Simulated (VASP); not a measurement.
# C3OH6 in VASP: single point with PBE

Aim: the single point of C3OH6 with PBE.

All numbers are computed with VASP 6.6.1; they aren't measurements. Logs are shortened: lines on timing, memory, paths and dates and some standing lists are left out, and cuts for length are marked.

### 1 The cell of the first run

The cell holds a molecule in a box, 10 atoms: a = 14.000 Å, b = 12.000 Å, c = 12.000 Å, α = 90.00°, β = 90.00°, γ = 90.00°.

### 2 Single point, PBE

File INCAR:

```
SYSTEM = H6C3O
PREC     = Accurate       ! precision mode
ENCUT    = 520            ! plane-wave cutoff, eV
EDIFF    = 1E-6           ! SCF threshold, eV
ISMEAR   = 0              ! smearing method
SIGMA    = 0.01           ! smearing width, eV
LREAL    = .False.        ! projectors in reciprocal space
LASPH    = .True.         ! aspherical terms in the spheres
NELM     = 120            ! most SCF steps
ALGO     = Normal         ! electronic algorithm
ISIF     = 2              ! what is computed and relaxed
LWAVE    = .False.        ! write WAVECAR
LCHARG   = .False.        ! write CHGCAR
GGA      = PE             ! functional
NBANDS   = 23             ! bands
GGA_COMPAT= .False.      
NELMDL   = -8
```

File KPOINTS:

```
regular mesh
0
Gamma
  1 1 1
  0 0 0
```

File POSCAR:

```
H6C3O
1.0
   14.0000000000      0.0000000000      0.0000000000
    0.0000000000     12.0000000000      0.0000000000
    0.0000000000      0.0000000000     12.0000000000
C O H
3 1 6
Direct
    0.4115882909      0.4908339331      0.4400844149
    0.4993966011      0.5001399433      0.5133887261
    0.5945942491      0.5092874726      0.4539172942
    0.4937629014      0.5002512692      0.6147894841
    0.4170862558      0.4173183801      0.3856947660
    0.4063129082      0.5636187560      0.3846914902
    0.3472154320      0.4847314538      0.4914418777
    0.6527382813      0.5155144069      0.5145378017
    0.6059464450      0.4363737058      0.3999536358
    0.5951748603      0.5826807805      0.3989913359
```

Potentials or basis: VASP PAW PBE potentials, release 64 (C, O, H).

On the command line:

```
$ cat potpaw_PBE.64/C/POTCAR potpaw_PBE.64/O/POTCAR potpaw_PBE.64/H/POTCAR > POTCAR
$ mpirun -np 1 vasp_gam > vasp.out
```

OUTCAR:

```text
SYSTEM = H6C3O
   PREC = Accurate
   ENCUT = 520
   EDIFF = 1E-6
   ISMEAR = 0
   LREAL = .False.
   LASPH = .True.
   NELM = 120
   ISIF = 2
   GGA = PE
   NELMDL = -8

 ion  position               nearest neighbor table
   1  0.412  0.491  0.440-   7 1.09   6 1.10   5 1.10   2 1.52
   2  0.499  0.500  0.513-   4 1.22   1 1.52   3 1.52
   3  0.595  0.509  0.454-   8 1.09  10 1.10   9 1.10   2 1.52
   4  0.494  0.500  0.615-   2 1.22
   5  0.417  0.417  0.386-   1 1.10
   6  0.406  0.564  0.385-   1 1.10
   7  0.347  0.485  0.491-   1 1.09
   8  0.653  0.516  0.515-   3 1.09
   9  0.606  0.436  0.400-   3 1.10
  10  0.595  0.583  0.399-   3 1.10

  LATTYP: Found a simple tetragonal cell.
 ALAT       =    12.0000000000
 C/A-ratio  =     1.1666666667

  Lattice vectors:

 A1 = (   0.0000000000,  12.0000000000,   0.0000000000)
 A2 = (   0.0000000000,   0.0000000000,  12.0000000000)
 A3 = (  14.0000000000,   0.0000000000,   0.0000000000)

Analysis of symmetry for initial positions (statically):
=====================================================================
 Subroutine PRICEL returns:
 Original cell was already a primitive cell.

 Routine SETGRP: Setting up the symmetry group for a
 simple tetragonal supercell.

 Subroutine GETGRP returns: Found  1 space group operations
 (whereof  1 operations were pure point group operations)
 out of a pool of 16 trial point group operations.

The static configuration has the point symmetry C_1 .

Analysis of symmetry for dynamics (positions and initial velocities):
=====================================================================
 Subroutine PRICEL returns:
 Original cell was already a primitive cell.

 Routine SETGRP: Setting up the symmetry group for a
 simple tetragonal supercell.

 Subroutine GETGRP returns: Found  1 space group operations
 (whereof  1 operations were pure point group operations)
 out of a pool of 16 trial point group operations.

The dynamic configuration has the point symmetry C_1 .

 Subroutine INISYM returns: Found  1 space group operations
 (whereof  1 operations are pure point group operations),
 and found     1 'primitive' translations

----------------------------------------------------------------------------------------

                                     Primitive cell

  volume of cell :    2016.0000

  direct lattice vectors                    reciprocal lattice vectors
    14.000000000  0.000000000  0.000000000     0.071428571  0.000000000  0.000000000
     0.000000000 12.000000000  0.000000000     0.000000000  0.083333333  0.000000000
     0.000000000  0.000000000 12.000000000     0.000000000  0.000000000  0.083333333

  length of vectors
    14.000000000 12.000000000 12.000000000     0.071428571  0.083333333  0.083333333

  position of ions in fractional coordinates (direct lattice)
     0.411588291  0.490833933  0.440084415
     0.499396601  0.500139943  0.513388726
     0.594594249  0.509287473  0.453917294
     0.493762901  0.500251269  0.614789484
     0.417086256  0.417318380  0.385694766
     0.406312908  0.563618756  0.384691490
     0.347215432  0.484731454  0.491441878
     0.652738281  0.515514407  0.514537802
     0.605946445  0.436373706  0.399953636
     0.595174860  0.582680780  0.398991336

  ion indices of the primitive-cell ions
   primitive index   ion index
                 1           1
                 2           2
                 3           3
                 4           4
                 5           5
                 6           6
                 7           7
                 8           8
                 9           9
                10          10

----------------------------------------------------------------------------------------

 KPOINTS: regular mesh

Automatic generation of k-mesh.
 Grid dimensions read from file:
 generate k-points for:    1    1    1

 Generating k-lattice:

  Cartesian coordinates                     Fractional coordinates (reciprocal lattice)
     0.071428571  0.000000000  0.000000000     1.000000000  0.000000000  0.000000000
     0.000000000  0.083333333  0.000000000     0.000000000  1.000000000  0.000000000
     0.000000000  0.000000000  0.083333333     0.000000000  0.000000000  1.000000000

  Length of vectors
     0.071428571  0.083333333  0.083333333

  Shift w.r.t. Gamma in fractional coordinates (k-lattice)
     0.000000000  0.000000000  0.000000000

 Subroutine IBZKPT returns following result:
 ===========================================

 Found      1 irreducible k-points:

 Following reciprocal coordinates:
            Coordinates               Weight
  0.000000  0.000000  0.000000      1.000000
   k-points           NKPTS =      1   k-points in BZ     NKDIM =      1   number of bands    NBANDS=     23
   number of dos      NEDOS =    301   number of ions     NIONS =     10
   total plane-waves  NPLWV = 874800
   dimension x,y,z NGX =   108 NGY =   90 NGZ =   90
   dimension x,y,z NGXF=   216 NGYF=  180 NGZF=  180
   ions per type =               3   1   6
   NGX,Y,Z   is equivalent  to a cutoff of  12.82, 12.47, 12.47 a.u.
   NGXF,Y,Z  is equivalent  to a cutoff of  25.65, 24.94, 24.94 a.u.
 SYSTEM =  H6C3O
   PREC   = accura    normal or accurate (medium, high low for compatibility)
   ISTART =      0    job   : 0-new  1-cont  2-samecut
   ICHARG =      2    charge: 1-file 2-atom 10-const
   ISPIN  =      1    spin polarized calculation?
   LNONCOLLINEAR =      F non collinear calculations
   LSORBIT =      F    spin-orbit coupling
   LASPH  =      T    aspherical Exc in radial PAW
   ENCUT  =  520.0 eV  38.22 Ry    6.18 a.u.  26.03 22.31 22.31*2*pi/ulx,y,z
   NELM   =    120;   NELMIN=  2; NELMDL= -8     # of ELM steps
   EDIFF  = 0.1E-05   stopping-criterion for ELM
   LREAL  =      F    real-space projection
   EDIFFG = 0.1E-04   stopping-criterion for IOM
   NSW    =      0    number of steps for IOM
   IBRION =     -1    ionic relax: 0-MD 1-quasi-New 2-CG
   NFREE  =      0    steps in history (QN), initial steepest desc. (CG)
   ISIF   =      2    stress and relaxation
   ISYM   =      2    0-nonsym 1-usesym 2-fastsym
   POTIM  = 0.5000    time-step for ionic-motion
   TEBEG  =    0.0;   TEEND  =   0.0 temperature during run
   PSTRESS=    0.0 pullay stress
   NELECT =      24.0000    total number of electrons
   NUPDOWN=      -1.0000    fix difference up-down
   EMIN   =  10.00;   EMAX   =-10.00  energy-range for DOS
   EFERMI =   0.00;   METHOD = LEGACY
   ISMEAR =     0;   SIGMA  =   0.01  broadening in eV -4-tet -1-fermi 0-gaus
   EFERMI_NEDOS =   21; number of points for ismear=-14 and -15
   IALGO  =     38    algorithm
   IMIX   =      4    mixing-type and parameters
     AMIX     =   0.40;   BMIX     =  1.00
     AMIX_MAG =   1.60;   BMIX_MAG =  1.00
  volume/ion in A,a.u.               =     201.60      1360.46
  Fermi-wavevector in a.u.,A,eV,Ry     =   0.373808  0.706394  1.901173  0.139732
  Thomas-Fermi vector in A             =   1.303701
   LORBIT       =      0    0 simple, 1 ext, 2 COOP (PROOUT), +10 PAW based schemes
   GGA     = PE    functional components
   LHFCALC =     F    Hartree Fock is set to
   AEXX    =    0.0000 exact exchange contribution
   IVDW    =     0    specifies the selected vdW correction
   LEPSILON=     F    determine dielectric tensor
   LRPA    =     F    only Hartree local field effects (RPA)
 non-spin polarized calculation
 Gauss-broadening in eV      SIGMA  =   0.01
  energy-cutoff  :      520.00
  volume of cell :     2016.00
 maximum number of plane-waves:     27133
 NGX is ok and might be reduce to   108
   NGX = 53   NGY = 45   NGZ = 45

 number of electron      23.9999997 magnetization

 Free energy of the ion-electron system (eV)
  ---------------------------------------------------
  ext. energy  EPLUGINS =         0.00000000
  ---------------------------------------------------
  free energy    TOTEN  =       -55.97639731 eV

  energy without entropy =      -55.97639731  energy(sigma->0) =      -55.97639731

 E-fermi :  -5.4083     XC(G=0):  -0.6699

 val. band max:       -5.4921716727   @ k =   0.0000   0.0000   0.0000
 cond. band min:      -1.5295099645   @ k =   0.0000   0.0000   0.0000
 fundamental gap:      3.9626617082
 Fermi energy:        -5.4083441495

 k-point     1 :       0.0000    0.0000    0.0000
  band No.  band energies     occupation
      1     -25.8622      2.00000
      2     -18.9193      2.00000
      3     -17.3933      2.00000
      4     -12.8840      2.00000
      5     -11.1670      2.00000
      6     -11.0738      2.00000
[... 15 lines left out ...]
     22       1.3363      0.00000
     23       1.4005      0.00000

------------------------ aborting loop because EDIFF is reached ----------------------------------------

  FORCE on cell =-STRESS in cart. coord.  units (eV):
  Direction    XX          YY          ZZ          XY          YZ          ZX
  --------------------------------------------------------------------------------------
  -------------------------------------------------------------------------------------
  Total       -0.0441805     -0.0646323      0.5161998      0.0014620      0.0006993     -0.0390676
  in kB       -0.0351116     -0.0513653      0.4102399      0.0011619      0.0005558     -0.0310482
  external PRESSURE =       0.1079210 kB  Pullay stress =       0.0000000 kB

 VOLUME and BASIS-vectors are now :
 -----------------------------------------------------------------------------
  energy-cutoff  :      520.00
  volume of cell :     2016.00
      direct lattice vectors                 reciprocal lattice vectors
    14.000000000  0.000000000  0.000000000     0.071428571  0.000000000  0.000000000
     0.000000000 12.000000000  0.000000000     0.000000000  0.083333333  0.000000000
     0.000000000  0.000000000 12.000000000     0.000000000  0.000000000  0.083333333

 POSITION                                       TOTAL-FORCE (eV/Angst)
 -----------------------------------------------------------------------------------
      5.76224      5.89001      5.28101        -0.004699     -0.000084     -0.000765
      6.99155      6.00168      6.16066         0.030150     -0.001455     -0.466001
      8.32432      6.11145      5.44701         0.004450      0.000666     -0.000125
      6.91268      6.00302      7.37747        -0.031823      0.001018      0.496821
      5.83921      5.00782      4.62834         0.001837     -0.018604     -0.013704
      5.68838      6.76343      4.61630        -0.001630      0.018538     -0.013978
      4.86102      5.81678      5.89730        -0.018766     -0.001427      0.011780
      9.13834      6.18617      6.17445         0.017091      0.001467      0.013861
      8.48325      5.23648      4.79944         0.003280     -0.018624     -0.013727
      8.33245      6.99217      4.78790         0.000110      0.018504     -0.014162
 -----------------------------------------------------------------------------------
    total drift:                                0.000195      0.000139     -0.000287

  FREE ENERGIE OF THE ION-ELECTRON SYSTEM (eV)
  ---------------------------------------------------
  free  energy   TOTEN  =       -55.9763973131 eV

  energy  without entropy=      -55.9763973131  energy(sigma->0) =      -55.97639731
```

Run time: 7.2 min. Hardware: 1 thread of Intel Xeon 8259CL, shared host; peak memory 1.4 GiB.

What came out:

- Free energy: -55.9764 eV
- Largest force: 0.498 eV/Å
- Gap between the frontier levels: 3.96 eV

Forces in eV/Å, atoms in the order of the input:
```
C   -0.005  0.000 -0.001
C    0.030 -0.001 -0.466
C    0.004  0.001  0.000
O   -0.032  0.001  0.497
H    0.002 -0.019 -0.014
H   -0.002  0.019 -0.014
H   -0.019 -0.001  0.012
H    0.017  0.001  0.014
H    0.003 -0.019 -0.014
H    0.000  0.019 -0.014
```

Levels at points of the mesh, in eV from the valence-band top:
```tsv
k point	band 9	band 10	band 11	band 12	band 13	band 14	band 15	band 16
(0.00, 0.00, 0.00)	-3.86	-3.52	-2.93	0.00	3.96	4.90	5.77	5.90
```
